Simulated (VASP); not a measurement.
A run of VASP 6.6.1 is set up as follows.

INCAR

```
PREC = Accurate ; ENCUT = 520
EDIFF = 1E-7 ; ISMEAR = 0
SIGMA = 0.1 ; LREAL = False
LASPH = True ; NELM = 80
ALGO = Fast ; ISIF = 2
LWAVE = False ; LCHARG = False
LDIPOL = True ; IDIPOL = 3
DIPOL = 0.5 0.5 0.500 ; GGA = CA
NBANDS = 33 ; ISYM = 0
```

KPOINTS

```
Automatic mesh
0
Gamma
  15 15 1
  0.5 0.5 0
```

Contents of POSCAR:

```
Pd
1.0
    2.7146126376      0.0000000000      0.0000000000
   -1.3573063188      2.3509235056      0.0000000000
    0.0000000000      0.0000000000     23.8658877487
Pd
5
Direct
    0.6679083433      0.3320916567      0.3144828838
    0.3340486425      0.6659513575      0.4075682171
    0.0000000006     -0.0000000006      0.5000000004
    0.6659513565      0.3340486435      0.5924317816
    0.3320916571      0.6679083429      0.6855171170
```

Potentials or basis: VASP PAW LDA potentials, release 64 (Pd).

Run with:

```sh
$ cat potpaw_LDA.64/Pd/POTCAR > POTCAR
$ mpirun -np 1 vasp_std > vasp.out
```

**Question.** What does it give for the band gap on the k mesh?

**Answer.** Zero (bands 25 and 26 overlap by 1.11 eV).

**Question.** Estimate the largest force.

**Answer.** 0.008 eV/Å.

Forces in eV/Å, atoms in the order of the input:
```
Pd  -0.001  0.001 -0.008
Pd  -0.001  0.001 -0.005
Pd   0.000  0.000  0.000
Pd   0.001 -0.001  0.005
Pd   0.001 -0.001  0.008
```

The LDA single point behind this (5 atoms in its input) took 24 min of wall time on one MPI rank of Intel Xeon 6975P-C (Granite Rapids). The host was shared with other jobs, which can slow a run.
